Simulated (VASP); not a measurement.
# TiAl3 (an interface model) in VASP: a series of runs

The runs below take TiAl3 (an interface model) through single point, with PBE.

Program: VASP 6.6.1. These are calculated values, not measurements. Logs are shortened: lines on timing, memory, paths and dates and some standing lists are left out, and cuts for length are marked.

### Step 1. The cell of the first run

The cell holds layers of an interface, 24 atoms: a = 5.628 Å, b = 5.628 Å, c = 13.788 Å, α = 90.00°, β = 90.00°, γ = 120.00°.

### Step 2. Single point, PBE

Contents of INCAR:

```
SYSTEM = TiAl3
PREC     = Accurate       ! precision mode
ENCUT    = 450            ! plane-wave cutoff, eV
EDIFF    = 1E-6           ! SCF threshold, eV
ISMEAR   = 0              ! smearing method
SIGMA    = 0.1            ! smearing width, eV
LREAL    = .False.        ! projectors in reciprocal space
LASPH    = .True.         ! aspherical terms in the spheres
NELM     = 300            ! most SCF steps
ALGO     = All            ! electronic algorithm
ISIF     = 2              ! what is computed and relaxed
LWAVE    = .False.        ! write WAVECAR
LCHARG   = .True.         ! write CHGCAR
GGA      = PE             ! functional
LVHAR    = .True.       
NBANDS   = 81             ! bands
GGA_COMPAT= .False.      
ISEARCH  = 1            
KPAR     = 4
```

Contents of KPOINTS:

```
regular mesh
0
Gamma
  6 6 3
  0 0 0
```

Contents of POSCAR:

```
TiAl3
1.0
    5.6281834858      0.0000000000      0.0000000000
   -2.8140917429      4.8741498758      0.0000000000
    0.0000000000      0.0000000000     13.7875649706
Al Ti
18 6
Direct
    0.4992562520     -0.0014874961      1.0000000000
    0.4992562520      0.5007437480      1.0000000000
    0.0014874961      0.5007437480      0.0000000000
    0.6671327232      0.8335663616      0.1660437593
    0.3328672768      0.1664336384      0.3339562407
    0.1664336384      0.3328672768      0.1660437593
    0.8335663616      0.6671327232      0.3339562407
    0.8335663616      0.1664336384      0.3339562407
    0.1664336384      0.8335663616      0.1660437593
    0.6671327232      0.8335663616      0.8339562407
    0.3328672768      0.1664336384      0.6660437593
    0.5007437480      0.0014874961      0.5000000000
    0.1664336384      0.3328672768      0.8339562407
    0.8335663616      0.6671327232      0.6660437593
    0.5007437480      0.4992562520      0.5000000000
    0.8335663616      0.1664336384      0.6660437593
    0.1664336384      0.8335663616      0.8339562407
   -0.0014874961      0.4992562520      0.5000000000
    0.0000000000      0.0000000000      0.0000000000
    0.6666666667      0.3333333333      0.1703177857
    0.3333333333      0.6666666667      0.3296822143
    0.6666666667      0.3333333333      0.8296822143
    0.3333333333      0.6666666667      0.6703177857
    0.0000000000      1.0000000000      0.5000000000
```

Potentials or basis: VASP PAW PBE potentials, release 64 (Al, Ti_sv).

The run is started by

```console
> cat potpaw_PBE.64/Al/POTCAR potpaw_PBE.64/Ti_sv/POTCAR > POTCAR
> mpirun -np 4 vasp_std > vasp.out
```

OUTCAR:

```text
SYSTEM = TiAl3
   PREC = Accurate
   ENCUT = 450
   EDIFF = 1E-6
   ISMEAR = 0
   LREAL = .False.
   LASPH = .True.
   NELM = 300
   ISIF = 2
   GGA = PE

 ion  position               nearest neighbor table
   1  0.499  0.999  0.000-   2 2.80   3 2.80   4 2.81  10 2.81   9 2.81  17 2.81  19 2.81  19 2.81
                             2 2.83   3 2.83  20 2.86  22 2.86
   2  0.499  0.501  0.000-   1 2.80   3 2.80   4 2.81  10 2.81   6 2.81  13 2.81  19 2.81  19 2.81
                             1 2.83   3 2.83  20 2.86  22 2.86
   3  0.001  0.501  0.000-   1 2.80   2 2.80   6 2.81  13 2.81   9 2.81  17 2.81  19 2.81  19 2.81
                             1 2.83   2 2.83  22 2.86  20 2.86
   4  0.667  0.834  0.166-  21 2.78   1 2.81   2 2.81  19 2.81   6 2.81   9 2.81  20 2.81  20 2.81
                             6 2.82   9 2.82   8 2.83   7 2.83
   5  0.333  0.166  0.334-  20 2.78  12 2.81  15 2.81  24 2.81   7 2.81   8 2.81  21 2.81  21 2.81
                             7 2.82   8 2.82   9 2.83   6 2.83
   6  0.166  0.333  0.166-  21 2.78   3 2.81   2 2.81  19 2.81   4 2.81   9 2.81  20 2.81  20 2.81
                             9 2.82   4 2.82   5 2.83   8 2.83
   7  0.834  0.667  0.334-  20 2.78  18 2.81  15 2.81  24 2.81   5 2.81   8 2.81  21 2.81  21 2.81
                             8 2.82   5 2.82   4 2.83   9 2.83
   8  0.834  0.166  0.334-  20 2.78  18 2.81  12 2.81  24 2.81   7 2.81   5 2.81  21 2.81  21 2.81
                             7 2.82   5 2.82   4 2.83   6 2.83
   9  0.166  0.834  0.166-  21 2.78   3 2.81   1 2.81  19 2.81   6 2.81   4 2.81  20 2.81  20 2.81
[... 17 lines left out ...]
  18  0.999  0.499  0.500-  12 2.80  15 2.80  14 2.81   7 2.81   8 2.81  16 2.81  24 2.81  24 2.81
                            12 2.83  15 2.83  23 2.86  21 2.86
  19  0.000  0.000  0.000-   6 2.81  13 2.81   9 2.81  10 2.81   4 2.81  17 2.81   3 2.81   1 2.81
                             2 2.81   2 2.81   3 2.81   1 2.81
  20  0.667  0.333  0.170-   8 2.78   7 2.78   5 2.78   4 2.81   6 2.81   9 2.81   9 2.81   4 2.81
                             6 2.81   1 2.86   3 2.86   2 2.86
  21  0.333  0.667  0.330-   9 2.78   6 2.78   4 2.78   5 2.81   7 2.81   8 2.81   8 2.81   5 2.81
                             7 2.81  12 2.86  18 2.86  15 2.86
  22  0.667  0.333  0.830-  16 2.78  14 2.78  11 2.78  10 2.81  13 2.81  17 2.81  17 2.81  10 2.81
                            13 2.81   1 2.86   3 2.86   2 2.86
  23  0.333  0.667  0.670-  17 2.78  13 2.78  10 2.78  11 2.81  14 2.81  16 2.81  16 2.81  11 2.81
                            14 2.81  12 2.86  18 2.86  15 2.86
  24  0.000  0.000  0.500-   7 2.81  14 2.81   8 2.81  11 2.81   5 2.81  16 2.81  18 2.81  12 2.81
                            15 2.81  15 2.81  18 2.81  12 2.81

  LATTYP: Found a hexagonal cell.
 ALAT       =     5.6281834858
 C/A-ratio  =     2.4497362258

  Lattice vectors:

 A1 = (   5.6281834858,   0.0000000000,   0.0000000000)
 A2 = (  -2.8140917429,   4.8741498758,   0.0000000000)
 A3 = (   0.0000000000,   0.0000000000,  13.7875649706)

Analysis of symmetry for initial positions (statically):
=====================================================================
 Subroutine PRICEL returns:
 Original cell was already a primitive cell.

 Routine SETGRP: Setting up the symmetry group for a
 hexagonal supercell.

 Subroutine GETGRP returns: Found 24 space group operations
 (whereof 12 operations were pure point group operations)
 out of a pool of 24 trial point group operations.

The static configuration has the point symmetry D_3h.
 The point group associated with its full space group is D_6h.

Analysis of symmetry for dynamics (positions and initial velocities):
=====================================================================
 Subroutine PRICEL returns:
 Original cell was already a primitive cell.

 Routine SETGRP: Setting up the symmetry group for a
 hexagonal supercell.

 Subroutine GETGRP returns: Found 24 space group operations
 (whereof 12 operations were pure point group operations)
[... 44 lines left out ...]
   PSTRESS=    0.0 pullay stress
   NELECT =     126.0000    total number of electrons
   NUPDOWN=      -1.0000    fix difference up-down
   EMIN   =  10.00;   EMAX   =-10.00  energy-range for DOS
   EFERMI =   0.00;   METHOD = LEGACY
   ISMEAR =     0;   SIGMA  =   0.10  broadening in eV -4-tet -1-fermi 0-gaus
   EFERMI_NEDOS =   21; number of points for ismear=-14 and -15
   IALGO  =     58    algorithm
   IMIX   =      4    mixing-type and parameters
     AMIX     =   0.40;   BMIX     =  1.00
     AMIX_MAG =   1.60;   BMIX_MAG =  1.00
  volume/ion in A,a.u.               =      15.76       106.35
  Fermi-wavevector in a.u.,A,eV,Ry     =   1.134872  2.144597 17.523404  1.287934
  Thomas-Fermi vector in A             =   2.271576
   LORBIT       =      0    0 simple, 1 ext, 2 COOP (PROOUT), +10 PAW based schemes
   GGA     = PE    functional components
   LHFCALC =     F    Hartree Fock is set to
   AEXX    =    0.0000 exact exchange contribution
   IVDW    =     0    specifies the selected vdW correction
   LEPSILON=     F    determine dielectric tensor
   LRPA    =     F    only Hartree local field effects (RPA)
 non-spin polarized calculation
 Gauss-broadening in eV      SIGMA  =   0.10
  energy-cutoff  :      450.00
  volume of cell :      378.23
 maximum number of plane-waves:      8230
 NGX is ok and might be reduce to    40

 number of electron     126.0000005 magnetization

 Free energy of the ion-electron system (eV)
  ---------------------------------------------------
  ext. energy  EPLUGINS =         0.00000000
  ---------------------------------------------------
  free energy    TOTEN  =      -122.91499871 eV

  energy without entropy =     -122.83009014  energy(sigma->0) =     -122.87254443

 E-fermi :   8.9309     XC(G=0): -10.7573

 val. band max:        8.9181218177   @ k =   0.3333   0.1667   0.3333
 cond. band min:       8.9462951633   @ k =   0.3333   0.1667   0.0000
 fundamental gap:      0.0281733456
 Fermi energy:         8.9308561124

 k-point     1 :       0.0000    0.0000    0.0000
  band No.  band energies     occupation
      1     -48.0839      2.00000
      2     -48.0838      2.00000
      3     -48.0717      2.00000
      4     -48.0717      2.00000
      5     -48.0705      2.00000
      6     -48.0704      2.00000
[... 1081 lines left out ...]
     74      10.0837      0.00000
     75      10.0897      0.00000
 [bands above 75 left out]

------------------------ aborting loop because EDIFF is reached ----------------------------------------

  FORCE on cell =-STRESS in cart. coord.  units (eV):
  Direction    XX          YY          ZZ          XY          YZ          ZX
  --------------------------------------------------------------------------------------
  -------------------------------------------------------------------------------------
  Total        0.7795531      0.7795531     -0.3121805      0.0000000      0.0000000      0.0000000
  in kB        3.3021864      3.3021864     -1.3223962      0.0000000      0.0000000      0.0000000
  external PRESSURE =       1.7606589 kB  Pullay stress =       0.0000000 kB

 VOLUME and BASIS-vectors are now :
 -----------------------------------------------------------------------------
  energy-cutoff  :      450.00
  volume of cell :      378.23
      direct lattice vectors                 reciprocal lattice vectors
     5.628183486  0.000000000  0.000000000     0.177677221  0.102581991  0.000000000
    -2.814091743  4.874149876  0.000000000     0.000000000  0.205163983  0.000000000
     0.000000000  0.000000000 13.787564971     0.000000000  0.000000000  0.072529123

 POSITION                                       TOTAL-FORCE (eV/Angst)
 -----------------------------------------------------------------------------------
      0.00000      4.86690      0.00000         0.000000     -0.000356     -0.000000
      1.40077      2.44070      0.00000        -0.000309      0.000178     -0.000000
     -1.40077      2.44070      0.00000         0.000309      0.000178     -0.000000
      1.40901      4.06293      2.28934        -0.001369     -0.000790     -0.002214
      1.40508      0.81122      4.60444         0.001369      0.000790      0.002214
      0.00000      1.62244      2.28934         0.000000      0.001581     -0.002214
[... 16 lines left out ...]
     -0.00000      3.24943      9.24205         0.000000     -0.000000     -0.006293
      0.00000      0.00000      6.89378         0.000000     -0.000000     -0.000000
 -----------------------------------------------------------------------------------
    total drift:                                0.000000      0.000000     -0.000000

  FREE ENERGIE OF THE ION-ELECTRON SYSTEM (eV)
  ---------------------------------------------------
  free  energy   TOTEN  =      -122.9149987126 eV

  energy  without entropy=     -122.8300955589  energy(sigma->0) =     -122.87254714
```

Wall time 7.1 min (4 MPI ranks of Intel Xeon Platinum 8124M at 3.00GHz (Skylake/Cascade Lake), shared host); peak memory 0.83 GiB.

Results:

```yaml
Free_energy: -122.9150 eV
Pressure: 0.2 GPa
Largest_force: 0.006 eV/Å
Band_gap_on_the_k_mesh: zero (bands 63 and 64 overlap by 0.61 eV)
```

Forces on the atoms (eV/Å):
```
Al   0.000  0.000  0.000
Al   0.000  0.000  0.000
Al   0.000  0.000  0.000
Al  -0.001 -0.001 -0.002
Al   0.001  0.001  0.002
Al   0.000  0.002 -0.002
Al   0.000 -0.002  0.002
Al  -0.001  0.001  0.002
Al   0.001 -0.001 -0.002
Al  -0.001 -0.001  0.002
Al   0.001  0.001 -0.002
Al   0.000  0.000  0.000
Al   0.000  0.002  0.002
Al   0.000 -0.002 -0.002
Al   0.000  0.000  0.000
Al  -0.001  0.001 -0.002
Al   0.001 -0.001  0.002
Al   0.000  0.000  0.000
Ti   0.000  0.000  0.000
Ti   0.000  0.000 -0.006
Ti   0.000  0.000  0.006
Ti   0.000  0.000  0.006
Ti   0.000  0.000 -0.006
Ti   0.000  0.000  0.000
```

Stress tensor (GPa, compression positive):
```
 0.33  0.00  0.00
 0.00  0.33  0.00
 0.00  0.00 -0.13
```

### Step 3. Single point, PBE

Contents of INCAR:

```
  ALGO = All
  EDIFF = 1E-6
  ENCUT = 450
  GGA = PE
  GGA_COMPAT = False
  ISEARCH = 1
  ISIF = 2
  ISMEAR = 0
  KPAR = 4
  LASPH = True
  LCHARG = True
  LREAL = False
  LVHAR = True
  LWAVE = False
  NBANDS = 81
  NELM = 300
  PREC = Accurate
  SIGMA = 0.1
```

Contents of KPOINTS:

```
k-points
0
Gamma
  6 6 3
```

Contents of POSCAR:

```
TiAl3
1.0
    5.6281834858      0.0000000000      0.0000000000
   -2.8140917429      4.8741498758      0.0000000000
    0.0000000000      0.0000000000     13.7861777189
Al Ti
18 6
Direct
    0.5000000000      0.0000000000      1.0000000000
    0.5000000000      0.5000000000      1.0000000000
    0.0000000000      0.5000000000      0.0000000000
    0.6666666667      0.8333333333      0.1666666667
    0.3333333333      0.1666666667      0.3333333333
    0.1666666667      0.3333333333      0.1666666667
    0.8333333333      0.6666666667      0.3333333333
    0.8333333333      0.1666666667      0.3333333333
    0.1666666667      0.8333333333      0.1666666667
    0.6666666667      0.8333333333      0.8333333333
    0.3333333333      0.1666666667      0.6666666667
    0.5000000000      0.0000000000      0.5000000000
    0.1666666667      0.3333333333      0.8333333333
    0.8333333333      0.6666666667      0.6666666667
    0.5000000000      0.5000000000      0.5000000000
    0.8333333333      0.1666666667      0.6666666667
    0.1666666667      0.8333333333      0.8333333333
    0.0000000000      0.5000000000      0.5000000000
    0.0000000000      0.0000000000      0.0000000000
    0.6666666667      0.3333333333      0.1666666667
    0.3333333333      0.6666666667      0.3333333333
    0.6666666667      0.3333333333      0.8333333333
    0.3333333333      0.6666666667      0.6666666667
    0.0000000000      1.0000000000      0.5000000000
```

Potentials or basis: VASP PAW PBE potentials, release 64 (Al, Ti_sv).

The run is started by

```console
> cat potpaw_PBE.64/Al/POTCAR potpaw_PBE.64/Ti_sv/POTCAR > POTCAR
> mpirun -np 4 vasp_std > vasp.out
```

It took 8.1 min on 4 MPI ranks of Intel Xeon Platinum 8488C (Sapphire Rapids), shared host; peak memory 0.82 GiB.

Results (log left out):

```yaml
Free_energy: -122.8660 eV
Pressure: 0.2 GPa
Largest_force: 0.439 eV/Å
Band_gap_on_the_k_mesh: zero (bands 63 and 64 overlap by 0.63 eV)
```

Forces in eV/Å, atoms in the order of the input:
```
Al   0.000 -0.182  0.000
Al  -0.158  0.091  0.000
Al   0.158  0.091  0.000
Al  -0.010 -0.006 -0.031
Al   0.010  0.006  0.031
Al   0.000  0.012 -0.031
Al   0.000 -0.012  0.031
Al  -0.010  0.006  0.031
Al   0.010 -0.006 -0.031
Al  -0.010 -0.006  0.031
Al   0.010  0.006 -0.031
Al   0.000  0.182  0.000
Al   0.000  0.012  0.031
Al   0.000 -0.012 -0.031
Al   0.158 -0.091  0.000
Al  -0.010  0.006 -0.031
Al   0.010 -0.006  0.031
Al  -0.158 -0.091  0.000
Ti   0.000  0.000  0.000
Ti   0.000  0.000  0.439
Ti   0.000  0.000 -0.439
Ti   0.000  0.000 -0.439
Ti   0.000  0.000  0.439
Ti   0.000  0.000  0.000
```

Stress tensor (GPa, compression positive):
```
 0.34  0.00  0.00
 0.00  0.34  0.00
 0.00  0.00 -0.15
```

Levels at points of the mesh, in eV from the Fermi level:
```csv
k point,band 61,band 62,band 63,band 64,band 65,band 66
"(0.00, 0.00, 0.00)",-1.05,-1.05,-0.88,-0.12,-0.12,0.24
"(0.50, 0.00, 0.00)",-0.02,0.15,0.21,0.48,0.54,0.56
```

### Step 4. Single point, PBE

Contents of INCAR:

```
  PREC = Accurate
  ENCUT = 520
  EDIFF = 1E-6
  ISMEAR = 0
  SIGMA = 0.1
  LREAL = Auto
  LASPH = T
  NELM = 60
  ALGO = Normal
  ISIF = 2
  LWAVE = F
  LCHARG = T
  GGA = PE
  LELF = T
  LVHAR = T
  NBANDS = 81
```

Contents of KPOINTS:

```
Automatic mesh
0
Gamma
  9 9 6
```

Contents of POSCAR:

```
TiAl3
1.0
    5.6281834858      0.0000000000      0.0000000000
   -2.8140917429      4.8741498758      0.0000000000
    0.0000000000      0.0000000000     13.7875649706
Al Ti
18 6
Direct
    0.4992562520     -0.0014874961      1.0000000000
    0.4992562520      0.5007437480      1.0000000000
    0.0014874961      0.5007437480      0.0000000000
    0.6671327232      0.8335663616      0.1660437593
    0.3328672768      0.1664336384      0.3339562407
    0.1664336384      0.3328672768      0.1660437593
    0.8335663616      0.6671327232      0.3339562407
    0.8335663616      0.1664336384      0.3339562407
    0.1664336384      0.8335663616      0.1660437593
    0.6671327232      0.8335663616      0.8339562407
    0.3328672768      0.1664336384      0.6660437593
    0.5007437480      0.0014874961      0.5000000000
    0.1664336384      0.3328672768      0.8339562407
    0.8335663616      0.6671327232      0.6660437593
    0.5007437480      0.4992562520      0.5000000000
    0.8335663616      0.1664336384      0.6660437593
    0.1664336384      0.8335663616      0.8339562407
   -0.0014874961      0.4992562520      0.5000000000
    0.0000000000      0.0000000000      0.0000000000
    0.6666666667      0.3333333333      0.1703177857
    0.3333333333      0.6666666667      0.3296822143
    0.6666666667      0.3333333333      0.8296822143
    0.3333333333      0.6666666667      0.6703177857
    0.0000000000      1.0000000000      0.5000000000
```

The run is started by

```console
> cat potpaw_PBE.64/Al/POTCAR potpaw_PBE.64/Ti_sv/POTCAR > POTCAR
> mpirun -np 1 vasp_std > vasp.out
```

Wall time 25 min (1 thread of Intel Xeon 6975P-C (Granite Rapids), shared host); peak memory 1 GiB.

Results (log left out):

* Free energy: -122.9222 eV
* Pressure: 0.3 GPa
* Largest force: 0.014 eV/Å
* Band gap on the k mesh: zero (bands 63 and 64 overlap by 0.58 eV)

Forces on the atoms (eV/Å):
```
Al   0.000  0.006  0.000
Al   0.005 -0.003  0.000
Al  -0.005 -0.003  0.000
Al   0.006  0.004  0.001
Al  -0.006 -0.004 -0.001
Al   0.000 -0.007  0.001
Al   0.000  0.007 -0.001
Al   0.006 -0.004 -0.001
Al  -0.006  0.004  0.001
Al   0.006  0.004 -0.001
Al  -0.006 -0.004  0.001
Al   0.000 -0.006  0.000
Al   0.000 -0.007 -0.001
Al   0.000  0.007  0.001
Al  -0.005  0.003  0.000
Al   0.006 -0.004  0.001
Al  -0.006  0.004 -0.001
Al   0.005  0.003  0.000
Ti   0.000  0.000  0.000
Ti   0.000  0.000 -0.014
Ti   0.000  0.000  0.014
Ti   0.000  0.000  0.014
Ti   0.000  0.000 -0.014
Ti   0.000  0.000  0.000
```

Stress tensor (GPa, compression positive):
```
0.34 0.00 0.00
0.00 0.34 0.00
0.00 0.00 0.08
```

Levels at points of the mesh, in eV from the Fermi level:
| k point | band 61 | band 62 | band 63 | band 64 | band 65 | band 66 |
| --- | --- | --- | --- | --- | --- | --- |
| (0.00, 0.00, 0.00) | -1.06 | -1.06 | -0.89 | -0.10 | -0.10 | 0.25 |
| (0.00, 0.00, 0.50) | -1.50 | -1.50 | 0.17 | 0.17 | 0.17 | 0.17 |

### Step 5. Overview

```tsv
cell	k mesh	cutoff (eV)	second try	gap on the mesh (eV)	pressure (GPa)	largest force (eV/Å)
a = 5.628, b = 5.628, c = 13.788 Å, angles 90.0, 90.0, 120.0°, 24 atoms, atomic positions A	6 × 6 × 3	450	not_converged	none	0.2	0.01
a = 5.628, b = 5.628, c = 13.786 Å, angles 90.0, 90.0, 120.0°, 24 atoms, atomic positions B	6 × 6 × 3	450	not_converged	none	0.2	0.44
a = 5.628, b = 5.628, c = 13.788 Å, angles 90.0, 90.0, 120.0°, 24 atoms, atomic positions A	9 × 9 × 6	520	-	none	0.3	0.01
```

Alike in all rows: task single point; level PBE; potentials or basis VASP PAW PBE potentials, release 64 (Al, Ti_sv); no spin polarisation; smearing gaussian 0.1 eV.

Absolute energies hang on the potentials; compare differences alone.

The gap in the log of VASP goes by the Fermi energy; the results here count the filled bands.